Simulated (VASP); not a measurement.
Here is a VASP 6.6.1 calculation.

Contents of INCAR:

```
PREC = Accurate
ENCUT = 840
EDIFF = 1E-6
ISMEAR = 0
SIGMA = 0.02
LREAL = F
LASPH = T
NELM = 120
ALGO = Normal
ISIF = 2
LWAVE = F
LCHARG = F
GGA = PS
NBANDS = 24
GGA_COMPAT = F
```

Contents of KPOINTS:

```
Automatic mesh
0
Gamma
  8 8 6
```

Contents of POSCAR:

```
Mg2C3
1.0
    2.3209674907     -2.2345697209      0.0270060489
    2.3209674907      2.2345697209      0.0270060489
   -1.1246700009      0.0000000000      4.6550800835
Mg C
2 3
Direct
    0.8085210375      0.8085210375      0.2034758023
    0.1914789625      0.1914789625      0.7965241977
    0.2952003181      0.2952003181      0.2609681843
    0.7047996819      0.7047996819      0.7390318157
    0.5000000000      0.5000000000      0.5000000000
```

Potentials or basis: VASP PAW PBE potentials, release 64 (Mg_sv, C).

Command:

```bash
$ cat potpaw_PBE.64/Mg_sv/POTCAR potpaw_PBE.64/C/POTCAR > POTCAR
$ mpirun -np 1 vasp_std > vasp.out
```

Estimate the band gap on the k mesh.

1.77 eV (least direct gap 2.70 eV).

Predict the pressure.

15.1 GPa.

Stress tensor (GPa, compression positive):
```
15.07  0.00  0.11
 0.00 15.02  0.00
 0.11  0.00 15.20
```

Caveat: the cell stands under pressure; the PAW data sets were made with another functional, which shifts forces and pressure a little. A k mesh can miss the band edges.

Run time: the PBEsol single point behind this (5 atoms in its input) needed 3.3 min (wall time) on one MPI rank of Intel Xeon Platinum 8259CL (Skylake/Cascade Lake). The host was shared, so the time is rough.
